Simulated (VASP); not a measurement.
# Mn (P6_3/mmc) in VASP: further runs, part 2 of 2

VASP 6.6.1.

**3. Single point, PBEsol, collinear spin, ferromagnetic start**

INCAR reads:

```
PREC = Accurate ; ENCUT = 520
EDIFF = 1E-6 ; ISMEAR = 0
SIGMA = 0.15 ; LREAL = False
LASPH = True ; NELM = 150
ALGO = Normal ; ISIF = 2
LWAVE = False ; LCHARG = False
ISPIN = 2 ; MAGMOM = 4 4
LORBIT = 11 ; LMAXMIX = 4
GGA = PS ; NBANDS = 24
```

KPOINTS reads:

```
regular mesh
0
Gamma
  13 13 7
```

POSCAR reads:

```
Mn
1.0
    2.4836460000      0.0000000000      0.0000000000
   -1.2418230000      2.1509000000      0.0000000000
    0.0000000000      0.0000000000      4.0261950000
Mn
2
Direct
    0.6666666667      0.3333333333      0.7500000000
    0.3333333333      0.6666666667      0.2500000000
```

Potentials or basis: VASP PAW PBE potentials, release 64 (Mn_pv).

Started as:

```console
cat potpaw_PBE.64/Mn_pv/POTCAR > POTCAR
mpirun -np 1 vasp_std > vasp.out
```

OUTCAR:

```text
PREC = Accurate
   ENCUT = 520
   EDIFF = 1E-6
   ISMEAR = 0
   LREAL = False
   LASPH = True
   NELM = 150
   ISIF = 2
   ISPIN = 2
   LORBIT = 11
   GGA = PS

 ion  position               nearest neighbor table
   1  0.667  0.333  0.750-   2 2.47   2 2.47   2 2.47   2 2.47   2 2.47   2 2.47
   2  0.333  0.667  0.250-   1 2.47   1 2.47   1 2.47   1 2.47   1 2.47   1 2.47

  LATTYP: Found a hexagonal cell.
 ALAT       =     2.4836460000
 C/A-ratio  =     1.6210824731

  Lattice vectors:

 A1 = (   2.4836460000,   0.0000000000,   0.0000000000)
 A2 = (  -1.2418230000,   2.1509000000,   0.0000000000)
 A3 = (   0.0000000000,   0.0000000000,   4.0261950000)

Analysis of symmetry for initial positions (statically):
=====================================================================
 Subroutine PRICEL returns:
 Original cell was already a primitive cell.

 Routine SETGRP: Setting up the symmetry group for a
 hexagonal supercell.

 Subroutine GETGRP returns: Found 24 space group operations
 (whereof 12 operations were pure point group operations)
 out of a pool of 24 trial point group operations.

The static configuration has the point symmetry D_3d.
 The point group associated with its full space group is D_6h.

Analysis of symmetry for dynamics (positions and initial velocities):
=====================================================================
 Subroutine PRICEL returns:
 Original cell was already a primitive cell.

 Routine SETGRP: Setting up the symmetry group for a
 hexagonal supercell.

 Subroutine GETGRP returns: Found 24 space group operations
 (whereof 12 operations were pure point group operations)
 out of a pool of 24 trial point group operations.

The dynamic configuration has the point symmetry D_3d.
 The point group associated with its full space group is D_6h.

Analysis of structural, dynamic, and magnetic symmetry:
=====================================================================
 Subroutine PRICEL returns:
 Original cell was already a primitive cell.

[... 146 lines left out ...]
 number of electron      26.0000029 magnetization       1.1247141

 number of electron      26.0000029 magnetization      -0.0014496

 Free energy of the ion-electron system (eV)
  ---------------------------------------------------
  ext. energy  EPLUGINS =         0.00000000
  ---------------------------------------------------
  free energy    TOTEN  =       -19.40039945 eV

  energy without entropy =      -19.37192745  energy(sigma->0) =      -19.38616345

 E-fermi :  10.1821     XC(G=0): -14.1833

 val. band max:       10.1770742868   @ k =   0.1538  -0.0000   0.0000
 cond. band min:      10.2138114393   @ k =   0.1538   0.1538   0.0000
 fundamental gap:      0.0367371525
 Fermi energy:        10.1821443541

 spin component 1

 k-point     1 :       0.0000    0.0000    0.0000
  band No.  band energies     occupation
      1     -37.9324      1.00000
      2     -37.2642      1.00000
      3     -37.2642      1.00000
      4     -37.1597      1.00000
      5     -37.1597      1.00000
      6     -37.1534      1.00000
[... 637 lines left out ...]
     23      33.6274      0.00000
     24      34.0284      0.00000

 [... further k-points ...]

 spin component 2

 k-point     1 :       0.0000    0.0000    0.0000
  band No.  band energies     occupation
      1     -37.9331      1.00000
      2     -37.2651      1.00000
      3     -37.2651      1.00000
      4     -37.1606      1.00000
      5     -37.1606      1.00000
      6     -37.1541      1.00000
[... 637 lines left out ...]
     23      33.6275      0.00000
     24      34.0286      0.00000

 [... further k-points ...]
[... 5 lines left out ...]
  --------------------------------------------------------------------------------------
  -------------------------------------------------------------------------------------
  Total       -1.5674138     -1.5674131     -1.6937001     -0.0000000      0.0000000      0.0000000
  in kB     -116.7587773   -116.7587198   -126.1660118     -0.0000000      0.0000000      0.0000000
  external PRESSURE =    -119.8945029 kB  Pullay stress =       0.0000000 kB

 VOLUME and BASIS-vectors are now :
 -----------------------------------------------------------------------------
  energy-cutoff  :      520.00
  volume of cell :       21.51
      direct lattice vectors                 reciprocal lattice vectors
     2.483646000  0.000000000  0.000000000     0.402633870  0.232460830  0.000000000
    -1.241823000  2.150900000  0.000000000     0.000000000  0.464921661  0.000000000
     0.000000000  0.000000000  4.026195000     0.000000000  0.000000000  0.248373464

 POSITION                                       TOTAL-FORCE (eV/Angst)
 -----------------------------------------------------------------------------------
      1.24182      0.71697      3.01965         0.000000      0.000000      0.000000
     -0.00000      1.43393      1.00655        -0.000000     -0.000000      0.000000
 -----------------------------------------------------------------------------------
    total drift:                               -0.000000      0.000000     -0.000000

  FREE ENERGIE OF THE ION-ELECTRON SYSTEM (eV)
  ---------------------------------------------------
  free  energy   TOTEN  =       -19.4003994534 eV

  energy  without entropy=      -19.3719274498  energy(sigma->0) =      -19.38616345

 total charge

# of ion       s       p       d       tot
------------------------------------------
    1        0.429   6.404   5.157  11.989
    2        0.429   6.404   5.157  11.989
--------------------------------------------------
tot          0.858  12.808  10.313  23.979

 magnetization (x)

# of ion       s       p       d       tot
------------------------------------------
    1        0.000  -0.000  -0.000  -0.000
    2        0.000  -0.000  -0.000  -0.000
--------------------------------------------------
tot          0.000  -0.000  -0.001  -0.001
```

OSZICAR:

```text
N       E                     dE             d eps       ncg     rms          rms(c)
DAV:   1     0.246740521255E+03    0.24674E+03   -0.15036E+04  8240   0.155E+03
DAV:   2    -0.962474741662E+01   -0.25637E+03   -0.24459E+03  8216   0.401E+02
DAV:   3    -0.194187749647E+02   -0.97940E+01   -0.97373E+01  9024   0.884E+01
DAV:   4    -0.194969471313E+02   -0.78172E-01   -0.78166E-01  9016   0.782E+00
DAV:   5    -0.194980897752E+02   -0.11426E-02   -0.11426E-02  9064   0.958E-01    0.272E+01
DAV:   6    -0.188497480739E+02    0.64834E+00   -0.71274E+00  8520   0.376E+01    0.657E+00
DAV:   7    -0.192712116652E+02   -0.42146E+00   -0.28511E-01  8704   0.515E+00    0.510E+00
DAV:   8    -0.193549156937E+02   -0.83704E-01   -0.16796E-02  8856   0.165E+00    0.229E+00
DAV:   9    -0.193959386047E+02   -0.41023E-01   -0.33177E-02  9008   0.208E+00    0.773E-01
DAV:  10    -0.194002964381E+02   -0.43578E-02   -0.58947E-03  8928   0.822E-01    0.202E-01
DAV:  11    -0.194003751732E+02   -0.78735E-04   -0.14950E-04  8720   0.115E-01    0.110E-01
DAV:  12    -0.194003985333E+02   -0.23360E-04   -0.27960E-05  9272   0.413E-02    0.215E-02
DAV:  13    -0.194003994534E+02   -0.92006E-06   -0.38718E-06  8496   0.220E-02
   1 F= -.19400399E+02 E0= -.19386163E+02  d E =-.284720E-01  mag=     0.0012
```

stdout:

```text
POSCAR found type information on POSCAR Mn
 POSCAR found :  1 types and       2 ions
 scaLAPACK will be used
 -----------------------------------------------------------------------------
|                                                                             |
|                                                                             |
|     You enforced a specific xc type in the INCAR file but a different       |
|     I HOPE YOU KNOW WHAT YOU ARE DOING!                                     |
|                                                                             |
 -----------------------------------------------------------------------------

 LDA part: xc-table for (Slater+PW92), standard interpolation
 POSCAR, INCAR and KPOINTS ok, starting setup
 FFT: planning ... GRIDC
 FFT: planning ... GRID_SOFT
 FFT: planning ... GRID
 WAVECAR not read
 entering main loop
```

Run time: 37 s. Hardware: 1 thread of AMD EPYC 9R45 (Zen 5), shared host; peak memory 0.14 GiB.

What came out:

| Quantity | Value |
| --- | --- |
| Free energy | -19.4004 eV |
| Pressure | -12.0 GPa |
| Band gap on the k mesh | zero (filled and empty bands overlap) |
| Net moment | 0.00 μB per cell |
| Valence electrons inside the program's atomic spheres | Mn 11.99 |

Stress tensor (GPa, compression positive):
```
-11.68   0.00   0.00
  0.00 -11.68   0.00
  0.00   0.00 -12.62
```

Levels at points of the mesh, in eV from the Fermi level:
Spin up:
| k point | band 9 | band 10 | band 11 | band 12 | band 13 | band 14 | band 15 | band 16 | band 17 | band 18 |
| --- | --- | --- | --- | --- | --- | --- | --- | --- | --- | --- |
| (0.00, 0.00, 0.00) | -0.97 | -0.94 | -0.94 | -0.47 | -0.47 | 0.06 | 0.06 | 0.71 | 1.62 | 1.62 |
Spin down:
```tsv
k point	band 9	band 10	band 11	band 12	band 13	band 14	band 15	band 16	band 17	band 18
(0.00, 0.00, 0.00)	-0.97	-0.94	-0.94	-0.47	-0.47	0.06	0.06	0.71	1.62	1.62
```

Caveat: the cell stands under tension; the moments typed at the start vanished in this run; the PAW data sets were made with another functional, which shifts forces and pressure a little.

The gap in the log of VASP goes by the Fermi energy; the results here count the filled bands.